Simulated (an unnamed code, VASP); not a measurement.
One calculation of Na, two programs

File INCAR:

```
SYSTEM = Na
  ALGO = Normal
  EDIFF = 1E-6
  ENCUT = 520
  GGA = PS
  ISIF = 2
  ISMEAR = 0
  LASPH = .TRUE.
  LCHARG = .FALSE.
  LREAL = .FALSE.
  LWAVE = .FALSE.
  NBANDS = 18
  NELM = 100
  PREC = Accurate
  SIGMA = 0.1
```

KPOINTS

```
k-points
0
G
  6 6 2
  0 0 0
```

File POSCAR:

```
Na
1.0
    3.1966520447     -1.8565520294      0.0000000000
    3.1966520447      1.8565520294      0.0000000000
   -2.1744518352      0.0000000000      9.3648511597
Na
3
Direct
    0.0000000000      0.0000000000      0.0000000000
    0.2224150000      0.2224150000      0.6666760000
    0.7775850000      0.7775850000      0.3333240000
```

Input for the unnamed code:

```yaml
crystal:
  lattice:
    - [3.1966520447, -1.8565520294, 0.0]
    - [3.1966520447, 1.8565520294, 0.0]
    - [-2.1744518352, 0.0, 9.3648511597]
  atoms:
    - { symbol: Na, position: [0.0, 0.0, 0.0] }
    - { symbol: Na, position: [0.222415, 0.222415, 0.666676] }
    - { symbol: Na, position: [0.777585, 0.777585, 0.333324] }
basis:
  ecutwfc: 420
kpoints:
  mp_grid: { grid: [6, 6, 2] }
hamiltonian:
  xc: pbesol
scf:
  occupations: { method: gaussian, width: 0.1 }
output:
  forces: true
  stress: true
  eigenvalues: true
```

Alike in both runs: task single point; functional PBEsol; k mesh 6 × 6 × 2; occupations gaussian, width 0.1 eV; no spin polarisation.

|  | VASP | unnamed code |
| --- | --- | --- |
| version | VASP 6.6.1 | unnamed code |
| potentials or method | VASP PAW PBE potentials, release 64 (Na_pv) | scalar-relativistic, plane waves, PAW |
| plane-wave cutoff (eV) | 520 | 420 |
| valence electrons in the cell | 21 | 27 |

```tsv
	VASP	unnamed code	unnamed code less VASP
gap on the k mesh at the Fermi level (eV)	none	none	-
pressure (GPa)	-0.1	-0.1	0.00
traceless stress, the component that is largest in VASP (GPa)	-0.79	-0.79	+0.002
```

VASP's potentials were made for PBE, not for PBEsol. A gap of «none» marks a metal or a gap that the smearing closes. VASP's potentials hold 21 valence electrons a cell and the unnamed code's 27, so a difference there can come from the potentials and not from the codes.

Cost of the runs:

- unnamed code: 2.4 s of wall time on 1 thread (processor not recorded), started by `dft run input.yaml --threads 1 --pin off --max-ram 1331MiB --backend cpu --events-out ev --progress --plain --runs-dir out`.

Each run was timed once on a host shared with other jobs, which can slow it. A run may also have computed things that aren't shown. The unnamed code was a development build. These times show the scale of the cost.
